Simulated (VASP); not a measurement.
# BN (P6_3mc) in VASP: notebook, part 2 of 2

VASP 6.6.1. The steps go on from the part before.

### 4 Single point, PBE (atoms moved along the polar distortion)

INCAR reads:

```
  PREC = Accurate
  ENCUT = 600
  EDIFF = 1E-6
  ISMEAR = 0
  SIGMA = 0.01
  LREAL = F
  LASPH = T
  NELM = 120
  ALGO = Normal
  ISIF = 2
  LWAVE = F
  LCHARG = F
  GGA = PE
  NBANDS = 16
  GGA_COMPAT = F
```

KPOINTS reads:

```
Automatic mesh
0
Gamma
  12 12 6
```

POSCAR reads:

```
BN
1.0
    2.5540675913      0.0000000000      0.0000000000
   -1.2770337957      2.2118874171      0.0000000000
    0.0000000000      0.0000000000      4.2238942781
B N
2 2
Direct
    0.3333333333      0.6666666667     -0.0097173925
    0.6666666667      0.3333333333      0.4902826075
    0.3333333333      0.6666666667      0.3837173925
    0.6666666667      0.3333333333      0.8837173925
```

Potentials or basis: VASP PAW PBE potentials, release 64 (B, N).

Started as:

```
$ cat potpaw_PBE.64/B/POTCAR potpaw_PBE.64/N/POTCAR > POTCAR
$ mpirun -np 1 vasp_std > vasp.out
```

OUTCAR:

```text
PREC = Accurate
   ENCUT = 600
   EDIFF = 1E-6
   ISMEAR = 0
   LREAL = F
   LASPH = T
   NELM = 120
   ISIF = 2
   GGA = PE

 ion  position               nearest neighbor table
   1  0.333  0.667  0.990-   4 1.54   4 1.54   4 1.54   3 1.66
   2  0.667  0.333  0.490-   3 1.54   3 1.54   3 1.54   4 1.66
   3  0.333  0.667  0.384-   2 1.54   2 1.54   2 1.54   1 1.66
   4  0.667  0.333  0.884-   1 1.54   1 1.54   1 1.54   2 1.66

  LATTYP: Found a hexagonal cell.
 ALAT       =     2.5540675913
 C/A-ratio  =     1.6537911105

  Lattice vectors:

 A1 = (   2.5540675913,   0.0000000000,   0.0000000000)
 A2 = (  -1.2770337957,   2.2118874171,   0.0000000000)
 A3 = (   0.0000000000,   0.0000000000,   4.2238942781)

Analysis of symmetry for initial positions (statically):
=====================================================================
 Subroutine PRICEL returns:
 Original cell was already a primitive cell.

 Routine SETGRP: Setting up the symmetry group for a
 hexagonal supercell.

 Subroutine GETGRP returns: Found 12 space group operations
 (whereof  6 operations were pure point group operations)
 out of a pool of 24 trial point group operations.

The static configuration has the point symmetry C_3v.
 The point group associated with its full space group is C_6v.

Analysis of symmetry for dynamics (positions and initial velocities):
=====================================================================
 Subroutine PRICEL returns:
 Original cell was already a primitive cell.

 Routine SETGRP: Setting up the symmetry group for a
 hexagonal supercell.

 Subroutine GETGRP returns: Found 12 space group operations
 (whereof  6 operations were pure point group operations)
 out of a pool of 24 trial point group operations.

The dynamic configuration has the point symmetry C_3v.
 The point group associated with its full space group is C_6v.

 Subroutine INISYM returns: Found 12 space group operations
 (whereof  6 operations are pure point group operations),
 and found     1 'primitive' translations

----------------------------------------------------------------------------------------

                                     Primitive cell

  volume of cell :      23.8621

  direct lattice vectors                    reciprocal lattice vectors
     2.554067591  0.000000000  0.000000000     0.391532316  0.226051288  0.000000000
    -1.277033796  2.211887417  0.000000000     0.000000000  0.452102576  0.000000000
     0.000000000  0.000000000  4.223894278     0.000000000  0.000000000  0.236748350

  length of vectors
     2.554067591  2.554067591  4.223894278     0.452102576  0.452102576  0.236748350

  position of ions in fractional coordinates (direct lattice)
     0.333333333  0.666666667  0.990282607
     0.666666667  0.333333333  0.490282607
     0.333333333  0.666666667  0.383717393
     0.666666667  0.333333333  0.883717393

  ion indices of the primitive-cell ions
   primitive index   ion index
                 1           1
                 2           2
                 3           3
                 4           4

[... 27 lines left out ...]
            Coordinates               Weight
  0.000000  0.000000  0.000000      1.000000
  0.083333  0.000000  0.000000      6.000000
  0.166667  0.000000  0.000000      6.000000
  0.250000  0.000000  0.000000      6.000000
  0.333333  0.000000  0.000000      6.000000
  0.416667  0.000000  0.000000      6.000000
[... 16 lines left out ...]
  0.250000  0.000000  0.166667     12.000000
  0.333333  0.000000  0.166667     12.000000
 [... further k-points ...]
   k-points           NKPTS =     76   k-points in BZ     NKDIM =     76   number of bands    NBANDS=     16
   number of dos      NEDOS =    301   number of ions     NIONS =      4
   total plane-waves  NPLWV =  14400
   dimension x,y,z NGX =    20 NGY =   20 NGZ =   36
   dimension x,y,z NGXF=    40 NGYF=   40 NGZF=   72
   ions per type =               2   2
   NGX,Y,Z   is equivalent  to a cutoff of  13.02, 13.02, 14.17 a.u.
   NGXF,Y,Z  is equivalent  to a cutoff of  26.04, 26.04, 28.34 a.u.
 SYSTEM =  unknown system
   PREC   = accura    normal or accurate (medium, high low for compatibility)
   ISTART =      0    job   : 0-new  1-cont  2-samecut
   ICHARG =      2    charge: 1-file 2-atom 10-const
   ISPIN  =      1    spin polarized calculation?
   LNONCOLLINEAR =      F non collinear calculations
   LSORBIT =      F    spin-orbit coupling
   LASPH  =      T    aspherical Exc in radial PAW
   ENCUT  =  600.0 eV  44.10 Ry    6.64 a.u.   5.10  5.10  8.44*2*pi/ulx,y,z
   NELM   =    120;   NELMIN=  2; NELMDL= -5     # of ELM steps
   EDIFF  = 0.1E-05   stopping-criterion for ELM
   LREAL  =      F    real-space projection
   EDIFFG = 0.1E-04   stopping-criterion for IOM
   NSW    =      0    number of steps for IOM
   IBRION =     -1    ionic relax: 0-MD 1-quasi-New 2-CG
   NFREE  =      0    steps in history (QN), initial steepest desc. (CG)
   ISIF   =      2    stress and relaxation
   ISYM   =      2    0-nonsym 1-usesym 2-fastsym
   POTIM  = 0.5000    time-step for ionic-motion
   TEBEG  =    0.0;   TEEND  =   0.0 temperature during run
   PSTRESS=    0.0 pullay stress
   NELECT =      16.0000    total number of electrons
   NUPDOWN=      -1.0000    fix difference up-down
   EMIN   =  10.00;   EMAX   =-10.00  energy-range for DOS
   EFERMI =   0.00;   METHOD = LEGACY
   ISMEAR =     0;   SIGMA  =   0.01  broadening in eV -4-tet -1-fermi 0-gaus
   EFERMI_NEDOS =   21; number of points for ismear=-14 and -15
   IALGO  =     38    algorithm
   IMIX   =      4    mixing-type and parameters
     AMIX     =   0.40;   BMIX     =  1.00
     AMIX_MAG =   1.60;   BMIX_MAG =  1.00
  volume/ion in A,a.u.               =       5.97        40.26
  Fermi-wavevector in a.u.,A,eV,Ry     =   1.432887  2.707764 27.935017  2.053166
  Thomas-Fermi vector in A             =   2.552466
   LORBIT       =      0    0 simple, 1 ext, 2 COOP (PROOUT), +10 PAW based schemes
   GGA     = PE    functional components
   LHFCALC =     F    Hartree Fock is set to
   AEXX    =    0.0000 exact exchange contribution
   IVDW    =     0    specifies the selected vdW correction
   LEPSILON=     F    determine dielectric tensor
   LRPA    =     F    only Hartree local field effects (RPA)
 non-spin polarized calculation
 Gauss-broadening in eV      SIGMA  =   0.01
  energy-cutoff  :      600.00
  volume of cell :       23.86
 maximum number of plane-waves:       807
   NGX = 11   NGY = 11   NGZ = 17

 number of electron      16.0000001 magnetization

 Free energy of the ion-electron system (eV)
  ---------------------------------------------------
  ext. energy  EPLUGINS =         0.00000000
  ---------------------------------------------------
  free energy    TOTEN  =       -34.71240726 eV

  energy without entropy =      -34.71240726  energy(sigma->0) =      -34.71240726

 E-fermi :   8.0473     XC(G=0): -12.7582

 val. band max:        7.9074208980   @ k =   0.0000   0.0000   0.0000
 cond. band min:      13.4832753600   @ k =   0.3333   0.3333   0.0000
 fundamental gap:      5.5758544620
 Fermi energy:         8.0472720741

 k-point     1 :       0.0000    0.0000    0.0000
  band No.  band energies     occupation
      1     -12.8737      2.00000
      2      -8.7532      2.00000
      3      -3.1912      2.00000
      4       5.1319      2.00000
      5       5.1319      2.00000
      6       7.0411      2.00000
[... 433 lines left out ...]
      3      -1.2665      2.00000
      4       0.2595      2.00000
      5       1.2890      2.00000
      6       2.9547      2.00000
[... 8 lines left out ...]
     15      23.3840      0.00000
     16      23.6142      0.00000

 [... further k-points ...]

------------------------ aborting loop because EDIFF is reached ----------------------------------------

  FORCE on cell =-STRESS in cart. coord.  units (eV):
  Direction    XX          YY          ZZ          XY          YZ          ZX
  --------------------------------------------------------------------------------------
  -------------------------------------------------------------------------------------
  Total        0.2639957      0.2639957      0.5858998     -0.0000000      0.0000000     -0.0000000
  in kB       17.7255206     17.7255206     39.3391987     -0.0000000      0.0000000     -0.0000000
  external PRESSURE =      24.9300800 kB  Pullay stress =       0.0000000 kB

 VOLUME and BASIS-vectors are now :
 -----------------------------------------------------------------------------
  energy-cutoff  :      600.00
  volume of cell :       23.86
      direct lattice vectors                 reciprocal lattice vectors
     2.554067591  0.000000000  0.000000000     0.391532316  0.226051288  0.000000000
    -1.277033796  2.211887417  0.000000000     0.000000000  0.452102576  0.000000000
     0.000000000  0.000000000  4.223894278     0.000000000  0.000000000  0.236748350

 POSITION                                       TOTAL-FORCE (eV/Angst)
 -----------------------------------------------------------------------------------
     -0.00000      1.47459      4.18285         0.000000     -0.000000      1.492469
      1.27703      0.73730      2.07090        -0.000000      0.000000      1.492469
     -0.00000      1.47459      1.62078         0.000000      0.000000     -1.492469
      1.27703      0.73730      3.73273        -0.000000      0.000000     -1.492469
 -----------------------------------------------------------------------------------
    total drift:                               -0.000000      0.000000     -0.000158

  FREE ENERGIE OF THE ION-ELECTRON SYSTEM (eV)
  ---------------------------------------------------
  free  energy   TOTEN  =       -34.7124072611 eV

  energy  without entropy=      -34.7124072611  energy(sigma->0) =      -34.71240726
```

OSZICAR:

```text
N       E                     dE             d eps       ncg     rms          rms(c)
DAV:   1     0.477149369713E+02    0.47715E+02   -0.91048E+03  2432   0.109E+03
DAV:   2    -0.339085234134E+02   -0.81623E+02   -0.76448E+02  3456   0.261E+02
DAV:   3    -0.366709922958E+02   -0.27625E+01   -0.27547E+01  2872   0.442E+01
DAV:   4    -0.366783502024E+02   -0.73579E-02   -0.73574E-02  2880   0.255E+00
DAV:   5    -0.366783700537E+02   -0.19851E-04   -0.19851E-04  2856   0.123E-01    0.950E+00
DAV:   6    -0.348724897836E+02    0.18059E+01   -0.22968E+00  3080   0.146E+01    0.446E+00
DAV:   7    -0.347405713976E+02    0.13192E+00   -0.32993E-01  3152   0.473E+00    0.274E+00
DAV:   8    -0.347133562926E+02    0.27215E-01   -0.54888E-02  2896   0.191E+00    0.261E-01
DAV:   9    -0.347121043814E+02    0.12519E-02   -0.21547E-03  2784   0.590E-01    0.136E-01
DAV:  10    -0.347123981747E+02   -0.29379E-03   -0.52952E-04  2920   0.187E-01    0.261E-02
DAV:  11    -0.347124051555E+02   -0.69808E-05   -0.31587E-05  3032   0.565E-02    0.146E-02
DAV:  12    -0.347124071459E+02   -0.19904E-05   -0.58308E-06  2904   0.244E-02    0.214E-03
DAV:  13    -0.347124072611E+02   -0.11514E-06   -0.17204E-07  1272   0.487E-03
   1 F= -.34712407E+02 E0= -.34712407E+02  d E =-.748290E-90
```

It took 24 s on 1 thread of Intel Xeon (Emerald Rapids), shared host; peak memory 0.15 GiB.

What came out:

```
Free energy            : -34.7124 eV
Pressure               : 2.5 GPa
Largest force          : 1.492 eV/Å
Band gap on the k mesh : 5.58 eV (least direct gap 7.46 eV)
```

Forces on the atoms (eV/Å):
```
B    0.000  0.000  1.492
B    0.000  0.000  1.492
N    0.000  0.000 -1.492
N    0.000  0.000 -1.492
```

Caveat: the cell differs from its parent crystal (atoms moved along the polar distortion); forces of over 1 eV/Å act on the atoms, so gaps and moduli don't describe the material at rest. A k mesh can miss the band edges.

### 5 Summary

| cell | gap on the mesh (eV) | pressure (GPa) | largest force (eV/Å) |
| --- | --- | --- | --- |
| as given, atomic positions A | 3.78 | 18.3 | 2.34 |
| as given, atomic positions B | 3.40 | 23.0 | 1.70 |
| as given, atomic positions C | 5.58 | 2.5 | 1.49 |

Alike in all rows: task single point; level PBE; potentials or basis VASP PAW PBE potentials, release 64 (B, N); no spin polarisation; k mesh 12 × 12 × 6; cutoff (eV) 600; smearing gaussian 0.01 eV.

Caveats: forces of over 1 eV/Å act on the atoms, so gaps and moduli don't describe the material at rest; the stress differs along the axes, from 5 to 46 GPa (at least some runs); the stress differs along the axes, from 4 to 61 GPa (at least some runs).

Absolute energies hang on the potentials; compare differences alone.
